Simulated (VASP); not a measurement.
# Y (P6_3/mmc) in VASP: further runs, part 3 of 3

VASP 6.6.1. Earlier steps stand in the parts before.

### Step 5. Single point, PBE

This run uses another cell than the first one, of 32.46 Å³/atom.

Input file INCAR:

```
SYSTEM = Y
ALGO = Fast
EDIFF = 1E-6
ENCUT = 520
GGA = PE
ISIF = 2
ISMEAR = 0
LASPH = .True.
LCHARG = .True.
LELF = .True.
LREAL = .False.
LVHAR = .True.
LWAVE = .False.
NBANDS = 30
NELM = 80
PREC = Accurate
SIGMA = 0.1
```

Input file KPOINTS:

```
k-points
0
Gamma
  15 15 4
  0 0 0
```

Input file POSCAR:

```
Y
1.0
    3.5992841535      0.0000000000      0.0000000000
   -1.7996420767      3.1170715124      0.0000000000
    0.0000000000      0.0000000000     11.5724886826
Y
4
Direct
    0.0000000000      0.0000000000      0.0000000000
    0.3333333333      0.6666666667      0.2500000000
    0.0000000000      0.0000000000      0.5000000000
    0.6666666667      0.3333333333      0.7500000000
```

Potentials or basis: VASP PAW PBE potentials, release 64 (Y_sv).

Launch:

```bash
$ cat potpaw_PBE.64/Y_sv/POTCAR > POTCAR
$ mpirun -np 1 vasp_std > vasp.out
```

OUTCAR:

```text
SYSTEM = Y
   EDIFF = 1E-6
   ENCUT = 520
   GGA = PE
   ISIF = 2
   ISMEAR = 0
   LASPH = .True.
   LREAL = .False.
   NELM = 80
   PREC = Accurate

 ion  position               nearest neighbor table
   1  0.000  0.000  0.000-   2 3.56   4 3.56   4 3.56   2 3.56   4 3.56   2 3.56
   2  0.333  0.667  0.250-   1 3.56   3 3.56   1 3.56   3 3.56   1 3.56   3 3.56
   3  0.000  0.000  0.500-   2 3.56   4 3.56   4 3.56   2 3.56   4 3.56   2 3.56
   4  0.667  0.333  0.750-   1 3.56   3 3.56   1 3.56   3 3.56   1 3.56   3 3.56

  LATTYP: Found a hexagonal cell.
 ALAT       =     3.5992841535
 C/A-ratio  =     3.2152195240

  Lattice vectors:

 A1 = (   3.5992841535,   0.0000000000,   0.0000000000)
 A2 = (  -1.7996420767,   3.1170715124,   0.0000000000)
 A3 = (   0.0000000000,   0.0000000000,  11.5724886826)

Analysis of symmetry for initial positions (statically):
=====================================================================
 Subroutine PRICEL returns:
 Original cell was already a primitive cell.

 Routine SETGRP: Setting up the symmetry group for a
 hexagonal supercell.

 Subroutine GETGRP returns: Found 24 space group operations
 (whereof 12 operations were pure point group operations)
 out of a pool of 24 trial point group operations.

The static configuration has the point symmetry D_3d.
 The point group associated with its full space group is D_6h.

Analysis of symmetry for dynamics (positions and initial velocities):
=====================================================================
 Subroutine PRICEL returns:
 Original cell was already a primitive cell.

 Routine SETGRP: Setting up the symmetry group for a
 hexagonal supercell.

 Subroutine GETGRP returns: Found 24 space group operations
 (whereof 12 operations were pure point group operations)
 out of a pool of 24 trial point group operations.

The dynamic configuration has the point symmetry D_3d.
 The point group associated with its full space group is D_6h.

 Subroutine INISYM returns: Found 24 space group operations
 (whereof 12 operations are pure point group operations),
 and found     1 'primitive' translations

----------------------------------------------------------------------------------------

                                     Primitive cell

  volume of cell :     129.8344

  direct lattice vectors                    reciprocal lattice vectors
     3.599284154  0.000000000  0.000000000     0.277833024  0.160406971  0.000000000
    -1.799642077  3.117071512  0.000000000     0.000000000  0.320813942  0.000000000
     0.000000000  0.000000000 11.572488683     0.000000000  0.000000000  0.086411837

  length of vectors
     3.599284154  3.599284154 11.572488683     0.320813942  0.320813942  0.086411837

  position of ions in fractional coordinates (direct lattice)
     0.000000000  0.000000000  0.000000000
     0.333333333  0.666666667  0.250000000
     0.000000000  0.000000000  0.500000000
     0.666666667  0.333333333  0.750000000

  ion indices of the primitive-cell ions
   primitive index   ion index
                 1           1
                 2           2
                 3           3
                 4           4

[... 26 lines left out ...]
 Following reciprocal coordinates:
            Coordinates               Weight
  0.000000  0.000000  0.000000      1.000000
  0.066667  0.000000  0.000000      6.000000
  0.133333  0.000000  0.000000      6.000000
  0.200000  0.000000  0.000000      6.000000
  0.266667  0.000000  0.000000      6.000000
  0.333333  0.000000  0.000000      6.000000
[... 16 lines left out ...]
  0.333333  0.200000  0.000000     12.000000
  0.400000  0.200000  0.000000      6.000000
 [... further k-points ...]
   k-points           NKPTS =     81   k-points in BZ     NKDIM =     81   number of bands    NBANDS=     30
   number of dos      NEDOS =    301   number of ions     NIONS =      4
   total plane-waves  NPLWV =  70560
   dimension x,y,z NGX =    28 NGY =   28 NGZ =   90
   dimension x,y,z NGXF=    56 NGYF=   56 NGZF=  180
   ions per type =               4
   NGX,Y,Z   is equivalent  to a cutoff of  12.93, 12.93, 12.93 a.u.
   NGXF,Y,Z  is equivalent  to a cutoff of  25.87, 25.87, 25.86 a.u.
 SYSTEM =  Y
   PREC   = accura    normal or accurate (medium, high low for compatibility)
   ISTART =      0    job   : 0-new  1-cont  2-samecut
   ICHARG =      2    charge: 1-file 2-atom 10-const
   ISPIN  =      1    spin polarized calculation?
   LNONCOLLINEAR =      F non collinear calculations
   LSORBIT =      F    spin-orbit coupling
   LASPH  =      T    aspherical Exc in radial PAW
   ENCUT  =  520.0 eV  38.22 Ry    6.18 a.u.   6.69  6.69 21.52*2*pi/ulx,y,z
   NELM   =     80;   NELMIN=  2; NELMDL= -5     # of ELM steps
   EDIFF  = 0.1E-05   stopping-criterion for ELM
   LREAL  =      F    real-space projection
   EDIFFG = 0.1E-04   stopping-criterion for IOM
   NSW    =      0    number of steps for IOM
   IBRION =     -1    ionic relax: 0-MD 1-quasi-New 2-CG
   NFREE  =      0    steps in history (QN), initial steepest desc. (CG)
   ISIF   =      2    stress and relaxation
   ISYM   =      2    0-nonsym 1-usesym 2-fastsym
   POTIM  = 0.5000    time-step for ionic-motion
   TEBEG  =    0.0;   TEEND  =   0.0 temperature during run
   PSTRESS=    0.0 pullay stress
   NELECT =      44.0000    total number of electrons
   NUPDOWN=      -1.0000    fix difference up-down
   EMIN   =  10.00;   EMAX   =-10.00  energy-range for DOS
   EFERMI =   0.00;   METHOD = LEGACY
   ISMEAR =     0;   SIGMA  =   0.10  broadening in eV -4-tet -1-fermi 0-gaus
   EFERMI_NEDOS =   21; number of points for ismear=-14 and -15
   IALGO  =     68    algorithm
   IMIX   =      4    mixing-type and parameters
     AMIX     =   0.40;   BMIX     =  1.00
     AMIX_MAG =   1.60;   BMIX_MAG =  1.00
  volume/ion in A,a.u.               =      32.46       219.04
  Fermi-wavevector in a.u.,A,eV,Ry     =   1.141377  2.156890 17.724878  1.302742
  Thomas-Fermi vector in A             =   2.278077
   LORBIT       =      0    0 simple, 1 ext, 2 COOP (PROOUT), +10 PAW based schemes
   GGA     = PE    functional components
   LHFCALC =     F    Hartree Fock is set to
   AEXX    =    0.0000 exact exchange contribution
   IVDW    =     0    specifies the selected vdW correction
   LEPSILON=     F    determine dielectric tensor
   LRPA    =     F    only Hartree local field effects (RPA)
 non-spin polarized calculation
 RMM-DIIS sequential band-by-band and
 Gauss-broadening in eV      SIGMA  =   0.10
  energy-cutoff  :      520.00
  volume of cell :      129.83
 maximum number of plane-waves:      3537
 NGX is ok and might be reduce to    28

 number of electron      43.9999999 magnetization

 Free energy of the ion-electron system (eV)
  ---------------------------------------------------
  ext. energy  EPLUGINS =         0.00000000
  ---------------------------------------------------
  free energy    TOTEN  =       -25.71577861 eV

  energy without entropy =      -25.68259927  energy(sigma->0) =      -25.69918894

 E-fermi :   3.0936     XC(G=0):  -9.4707

 val. band max:        3.0852479038   @ k =   0.2000   0.1333   0.2500
 cond. band min:       3.0958516580   @ k =   0.2000   0.0000   0.5000
 fundamental gap:      0.0106037542
 Fermi energy:         3.0935732418

 k-point     1 :       0.0000    0.0000    0.0000
  band No.  band energies     occupation
      1     -39.5788      2.00000
      2     -39.5484      2.00000
      3     -39.5388      2.00000
      4     -39.5080      2.00000
      5     -19.8549      2.00000
      6     -19.5803      2.00000
[... 781 lines left out ...]
     29       5.2346      0.00000
     30       5.7708      0.00000

 [... further k-points ...]

------------------------ aborting loop because EDIFF is reached ----------------------------------------

  FORCE on cell =-STRESS in cart. coord.  units (eV):
  Direction    XX          YY          ZZ          XY          YZ          ZX
  --------------------------------------------------------------------------------------
  -------------------------------------------------------------------------------------
  Total       -0.0654096     -0.0654096     -0.0802135     -0.0000000      0.0000000      0.0000000
  in kB       -0.8071656     -0.8071656     -0.9898482     -0.0000000      0.0000000      0.0000000
  external PRESSURE =      -0.8680598 kB  Pullay stress =       0.0000000 kB

 VOLUME and BASIS-vectors are now :
 -----------------------------------------------------------------------------
  energy-cutoff  :      520.00
  volume of cell :      129.83
      direct lattice vectors                 reciprocal lattice vectors
     3.599284154  0.000000000  0.000000000     0.277833024  0.160406971  0.000000000
    -1.799642077  3.117071512  0.000000000     0.000000000  0.320813942  0.000000000
     0.000000000  0.000000000 11.572488683     0.000000000  0.000000000  0.086411837

 POSITION                                       TOTAL-FORCE (eV/Angst)
 -----------------------------------------------------------------------------------
      0.00000      0.00000      0.00000         0.000000      0.000000     -0.000000
     -0.00000      2.07805      2.89312        -0.000000      0.000000      0.000000
      0.00000      0.00000      5.78624         0.000000      0.000000     -0.000000
      1.79964      1.03902      8.67937         0.000000     -0.000000     -0.000000
 -----------------------------------------------------------------------------------
    total drift:                                0.000000     -0.000000      0.000000

  FREE ENERGIE OF THE ION-ELECTRON SYSTEM (eV)
  ---------------------------------------------------
  free  energy   TOTEN  =       -25.7157786082 eV

  energy  without entropy=      -25.6825992711  energy(sigma->0) =      -25.69918894
```

OSZICAR:

```text
N       E                     dE             d eps       ncg     rms          rms(c)
DAV:   1     0.222323655320E+03    0.22232E+03   -0.21982E+04  4860   0.140E+03
[... 12 lines left out ...]
RMM:  14    -0.257160716607E+02    0.15271E-04   -0.21703E-04  8654   0.525E-02    0.506E-01
RMM:  15    -0.257159575812E+02    0.11408E-03   -0.14406E-04  8106   0.720E-02    0.399E-01
RMM:  16    -0.257158832747E+02    0.74307E-04   -0.11196E-04  8168   0.600E-02    0.322E-01
RMM:  17    -0.257157725573E+02    0.11072E-03   -0.36515E-04  8101   0.125E-01    0.844E-02
RMM:  18    -0.257157748214E+02   -0.22641E-05   -0.88264E-05  7653   0.457E-02    0.287E-02
RMM:  19    -0.257157778570E+02   -0.30356E-05   -0.28750E-05  6663   0.158E-02    0.788E-03
RMM:  20    -0.257157786082E+02   -0.75118E-06   -0.59555E-06  4529   0.725E-03
   1 F= -.25715779E+02 E0= -.25699189E+02  d E =-.331793E-01
```

Wall time 12 min (1 thread of Intel Xeon Platinum 8375C at 2.90GHz (Ice Lake), shared host); peak memory 0.42 GiB.

What came out:

| Item | Value |
| --- | --- |
| Free energy | -25.7158 eV |
| Pressure | -0.1 GPa |
| Band gap on the k mesh | zero (bands 22 and 23 overlap by 1.20 eV) |

Levels at points of the mesh, in eV from the Fermi level:
```
           k point  band 20  band 21  band 22  band 23  band 24  band 25
(0.00, 0.00, 0.00)    -1.94     0.73     0.78     0.84     1.62     1.62
(0.00, 0.00, 0.50)    -2.29     0.55     0.55     1.51     1.51     1.74
```

### Step 6. Relaxation of cell and atoms, PBE, target pressure -3 GPa, at which the enthalpy is minimised

This run uses another cell than the first one, of 33.39 Å³/atom.

Input file INCAR:

```
SYSTEM = Y
PREC = Accurate
ENCUT = 600
EDIFF = 1E-6
ISMEAR = 0
SIGMA = 0.1
LREAL = .False.
LASPH = .True.
NELM = 60
ALGO = Fast
ISIF = 3
LWAVE = .False.
LCHARG = .False.
GGA = PE
IBRION = 2
NSW = 70
EDIFFG = -0.008
PSTRESS = -30.0
```

Input file KPOINTS:

```
regular mesh
0
Gamma
  15 15 4
  0 0 0
```

Input file POSCAR:

```
Y
1.0
    3.6334436644      0.0000000000      0.0000000000
   -1.8167218322      3.1466545166      0.0000000000
    0.0000000000      0.0000000000     11.6823190090
Y
4
Direct
    0.0000000000      0.0000000000      0.0000000000
    0.3333333333      0.6666666667      0.2500000000
    0.0000000000      0.0000000000      0.5000000000
    0.6666666667      0.3333333333      0.7500000000
```

Potentials or basis: VASP PAW PBE potentials, release 64 (Y_sv).

Launch:

```bash
$ cat potpaw_PBE.64/Y_sv/POTCAR > POTCAR
$ mpirun -np 1 vasp_std > vasp.out
```

OUTCAR:

```text
SYSTEM = Y
   PREC = Accurate
   ENCUT = 600
   EDIFF = 1E-6
   ISMEAR = 0
   LREAL = .False.
   LASPH = .True.
   NELM = 60
   ISIF = 3
   GGA = PE
   IBRION = 2
   NSW = 70
   EDIFFG = -0.008
   PSTRESS = -30.0

 ion  position               nearest neighbor table
   1  0.000  0.000  0.000-   2 3.60   4 3.60   4 3.60   2 3.60   4 3.60   2 3.60
   2  0.333  0.667  0.250-   1 3.60   3 3.60   1 3.60   3 3.60   1 3.60   3 3.60
   3  0.000  0.000  0.500-   2 3.60   4 3.60   4 3.60   2 3.60   4 3.60   2 3.60
   4  0.667  0.333  0.750-   1 3.60   3 3.60   1 3.60   3 3.60   1 3.60   3 3.60

  LATTYP: Found a hexagonal cell.
 ALAT       =     3.6334436644
 C/A-ratio  =     3.2152195240

  Lattice vectors:

 A1 = (   3.6334436644,   0.0000000000,   0.0000000000)
[... 349 lines left out ...]
  ---------------------------------------------------
  ext. energy  EPLUGINS =         0.00000000
  ---------------------------------------------------
  free energy    TOTEN  =       -25.59966652 eV

  energy without entropy =      -25.56116429  energy(sigma->0) =      -25.58041541

 E-fermi :   2.6915     XC(G=0):  -9.1516

 val. band max:        2.6602707452   @ k =   0.2000   0.0000   0.0000
 cond. band min:       2.6922635153   @ k =   0.4000  -0.0000   0.2500
 fundamental gap:      0.0319927701
 Fermi energy:         2.6914550086

 k-point     1 :       0.0000    0.0000    0.0000
  band No.  band energies     occupation
      1     -40.2005      2.00000
      2     -40.1825      2.00000
      3     -40.1684      2.00000
      4     -40.1502      2.00000
      5     -20.3820      2.00000
      6     -20.1789      2.00000
[... 685 lines left out ...]
     25       2.9896      0.00002
     26       3.0634      0.00000

 [... further k-points ...]

------------------------ aborting loop because EDIFF is reached ----------------------------------------

  FORCE on cell =-STRESS in cart. coord.  units (eV):
  Direction    XX          YY          ZZ          XY          YZ          ZX
  --------------------------------------------------------------------------------------
  -------------------------------------------------------------------------------------
  Total       -2.6192681     -2.6192681     -2.6684915      0.0000000     -0.0000000     -0.0000000
  in kB      -29.7106025    -29.7106025    -30.2689471      0.0000000     -0.0000000     -0.0000000
  external PRESSURE =       0.1032826 kB  Pullay stress =     -30.0000000 kB
[... 23 lines left out ...]
  energy  without entropy=      -25.5611642920  energy(sigma->0) =      -25.58041541

  enthalpy is  TOTEN    =       -28.2444477740 eV   P V=       -2.6447812521

 reached required accuracy - stopping structural energy minimisation
```

Wall time 53 min (1 thread of Intel Xeon 8259CL, shared host); peak memory 0.5 GiB.

Results:

| Quantity | Value |
| --- | --- |
| Free energy | -25.5997 eV |
| Relaxed volume | 35.31 Å³/atom |
| Relaxed cell | a = 3.703 Å, b = 3.703 Å, c = 11.894 Å, α = 90.00°, β = 90.00°, γ = 120.00° |
| Space group after relaxing (to 0.1 Å) | P6_3/mmc (No. 194) |
| Energy change on relaxing (the run minimises the enthalpy) | +25.3 meV/atom |
| Ionic steps | 5 |
| Pressure after relaxing | -3.0 GPa |
| Band gap on the k mesh | zero (bands 22 and 23 overlap by 1.17 eV) |

Step by step:
```tsv
step	energy change (eV)	largest force (eV/Å)	pressure (GPa)	volume (Å³)
1	0.0000	0.0000	-1.17	133.57
2	0.0983	0.0000	-2.95	141.09
3	0.1028	0.0000	-3.03	141.33
4	0.1000	0.0000	-2.95	141.18
5	0.1013	0.0000	-2.99	141.25
```

Final structure:
```
Y
1.0
     3.70302    0.00000    0.00000
    -1.85151    3.20691    0.00000
     0.00000    0.00000   11.89426
Y
4
Cartesian
  0.0000 0.0000 0.0000
  0.0000 2.1379 2.9736
  0.0000 0.0000 5.9471
  1.8515 1.0690 8.9207
```

Caveat: the cell is relaxed towards a set pressure, so the run minimises the enthalpy, not the energy.

### Step 7. Summary

```csv
task,cell,cutoff (eV),gap on the mesh (eV),pressure (GPa)
single point,"a = 3.306, b = 3.306, c = 10.627 Å, angles 90.0, 90.0, 120.0°, 4 atoms",520,none,14.7
single point,"a = 3.413, b = 3.413, c = 10.985 Å, angles 90.0, 90.0, 120.0°, 4 atoms",520,none,7.8
single point,"a = 3.518, b = 3.518, c = 11.318 Å, angles 90.0, 90.0, 120.0°, 4 atoms",520,none,2.8
single point,"a = 3.599, b = 3.599, c = 11.572 Å, angles 90.0, 90.0, 120.0°, 4 atoms",520,none,-0.1
relaxation of cell and atoms,"relaxed to -3 GPa from a = 3.633, b = 3.633, c = 11.682 Å, angles 90.0, 90.0, 120.0°, 4 atoms",600,none,-3.0
```

Alike in all rows: level PBE; potentials or basis VASP PAW PBE potentials, release 64 (Y_sv); no spin polarisation; k mesh 15 × 15 × 4; smearing gaussian 0.1 eV.

Caveats: the cell stands under pressure (at least some runs); the cell is relaxed towards a set pressure, so the run minimises the enthalpy, not the energy (at least some runs).

Total energies depend on the potentials used, so only differences within one code and one set of settings carry meaning.

The gap in the log of VASP goes by the Fermi energy; the results here count the filled bands.